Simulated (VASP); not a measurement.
A run of VASP 6.6.1 is set up as follows.

The input INCAR:

```
PREC = Accurate
ENCUT = 600
EDIFF = 1E-7
ISMEAR = 0
SIGMA = 0.15
LREAL = F
LASPH = T
NELM = 200
ALGO = Normal
ISIF = 3
LWAVE = F
LCHARG = F
ISPIN = 2
MAGMOM = 0 0 1 0 0 0
LORBIT = 11
LMAXMIX = 4
GGA = PE
IBRION = 2
NSW = 36
EDIFFG = -0.08
GGA_COMPAT = F
NELMIN = 4
```

File KPOINTS:

```
regular mesh
0
Gamma
  4 4 2
```

Contents of POSCAR:

```
Sc2TiN3
1.0
    3.7903064800      0.0000000000      0.0000000000
   -1.8951532400      3.2825017000      0.0000000000
    0.0000000000      0.0000000000      7.6503777700
Sc Ti N
2 1 3
Direct
    0.6666666700      0.3333333300      0.2494100000
    0.6666666700      0.3333333300      0.7505900000
    0.0000000000      0.0000000000      0.0000000000
    0.0000000000      0.0000000000      0.5000000000
    0.3333333300      0.6666666700      0.0000000000
    0.3333333300      0.6666666700      0.5000000000
```

Potentials or basis: VASP PAW PBE potentials, release 64 (Sc_sv, Ti_sv, N).

Command:

```sh
$ cat potpaw_PBE.64/Sc_sv/POTCAR potpaw_PBE.64/Ti_sv/POTCAR potpaw_PBE.64/N/POTCAR > POTCAR
$ mpirun -np 1 vasp_std > vasp.out
```

**Question.** Predict the relaxed cell.

**Answer.** a = 3.406 Å, b = 3.406 Å, c = 8.036 Å, α = 90.00°, β = 90.00°, γ = 120.00°.

**Question.** What does it give for the space group after relaxing (to 0.1 Å)?

**Answer.** P-6m2 (No. 187).

**Question.** Predict the net moment.

**Answer.** 0.00 μB per cell.

**Question.** What does it give for the relaxed volume?

**Answer.** 13.45 Å³/atom.

Forces on the atoms (eV/Å):
```
Sc   0.000  0.000  0.079
Sc   0.000  0.000 -0.079
Ti   0.000  0.000  0.000
N    0.000  0.000  0.000
N    0.000  0.000  0.000
N    0.000  0.000  0.000
```

Caveat: the k points lie up to 0.53 Å⁻¹ apart in the final cell; the volume moved by over 15 % at a fixed basis, so the end points are rough; the relaxation stopped at a loose force limit of 0.08 eV/Å, so its end isn't a converged minimum.

Timing: the PBE cell relaxation behind this (6 atoms in its input) took 16 min of wall time on one MPI rank of virtual AMD Turin. The host was shared with other jobs, which can slow a run.
